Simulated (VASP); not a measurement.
MgZnTe2, 4 atoms in the cell. Symmetry: P3m1, No. 156, trigonal system. Conventional cell: a = 4.432 Å, b = 4.432 Å, c = 7.330 Å, α = 90.00°, β = 90.00°, γ = 120.00°. Within 3.6 Å of Mg (site symmetry 3m) lie 4 Te at 2.75 to 2.81 Å. Zn (site symmetry 3m) has 4 Te at 2.65 to 2.70 Å within 3.5 Å. Within 3.6 Å of Te (site symmetry 3m) lie 3 Zn at 2.70 Å and 1 Mg at 2.81 Å. Te (site symmetry 3m) has 1 Zn at 2.65 Å and 3 Mg at 2.75 Å within 3.5 Å. 

```yaml
Program: VASP 6.6.1
Task: single point
Functional: PBE
Potentials_or_basis: VASP PAW PBE potentials, release 64 (Mg, Zn, Te)
Cutoff: 600 eV
k_mesh: 6 × 6 × 2
Occupations: methfessel-paxton, width 0.001 eV
Spin: no spin polarisation
Dipole_correction: no
Further_INCAR_settings: ALGO = Normal; EDIFF = 1e-06; NBANDS = 21
```

Potentials or basis: VASP PAW PBE potentials, release 64 (Mg, Zn, Te).

Command:

```console
$ cat potpaw_PBE.64/Mg/POTCAR potpaw_PBE.64/Zn/POTCAR potpaw_PBE.64/Te/POTCAR > POTCAR
$ mpirun -np 1 vasp_std > vasp.out
```

Hardware: 1 thread of Intel(R) Xeon(R) Platinum 8375C CPU @ 2.90GHz (Ice Lake) (shared host).

Problem. Estimate the wall time of this run.

Solution. It took 34 s on 1 thread of Intel(R) Xeon(R) Platinum 8375C CPU @ 2.90GHz (Ice Lake), on a shared host, peak memory 0.29 GiB. Counts: scf iterations 14, k points 14.
